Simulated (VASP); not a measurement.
Wanted: the native input for a VASP 6.6.1 run.

* Task: relaxation of cell and atoms
* Functional: LDA
* Potentials or basis: VASP PAW LDA potentials, release 64 (Zn)
* Cutoff: 600 eV
* k mesh: 10 × 10 × 5
* Occupations: fermi-dirac, width 0.1 eV
* Spin: no spin polarisation
* Dipole correction: no
* Further INCAR settings: ALGO = Normal; EDIFF = 1e-07; IBRION = 2; EDIFFG = -0.01; NSW = 80; ISIF = 3

The structure of Zn lies in POSCAR:

```
Zn
1.0
    2.6700000000      0.0000000000      0.0000000000
   -1.3350000000      2.3122900000      0.0000000000
    0.0000000000      0.0000000000      4.9660000000
Zn
2
Direct
    0.3333333333      0.6666666667      0.2500000000
    0.6666666667      0.3333333333      0.7500000000
```

The input as run:

INCAR

```
PREC     = Accurate       # precision mode
ENCUT    = 600            # plane-wave cutoff, eV
EDIFF    = 1E-7           # SCF threshold, eV
ISMEAR   = -1             # smearing method
SIGMA    = 0.1            # smearing width, eV
LREAL    = F              # projectors in reciprocal space
LASPH    = T              # aspherical terms in the spheres
NELM     = 80             # most SCF steps
ALGO     = Normal         # electronic algorithm
ISIF     = 3              # what is computed and relaxed
LWAVE    = F              # write WAVECAR
LCHARG   = F              # write CHGCAR
IBRION   = 2              # ionic algorithm
NSW      = 80             # ionic steps
EDIFFG   = -0.01          # ionic threshold
```

KPOINTS

```
Automatic mesh
0
Gamma
  10 10 5
```

Potentials or basis: VASP PAW LDA potentials, release 64 (Zn).

Launch:

```bash
$ cat potpaw_LDA.64/Zn/POTCAR > POTCAR
$ mpirun -np 1 vasp_std > vasp.out
```

It gave:

```
Relaxed volume                        : 13.67 Å³/atom
Relaxed cell                          : a = 2.571 Å, b = 2.571 Å, c = 4.777 Å, α = 90.00°, β = 90.00°, γ = 120.00°
Space group after relaxing (to 0.1 Å) : P6_3/mmc (No. 194)
Energy gained by relaxing             : 51.4 meV/atom
Ionic steps                           : 8
Pressure after relaxing               : 0.0 GPa
Band gap on the k mesh                : zero (bands 12 and 13 overlap by 4.14 eV)
```

Wall time 36 s on 1 thread of Intel Xeon 8481C, on a shared host, peak memory 0.16 GiB.
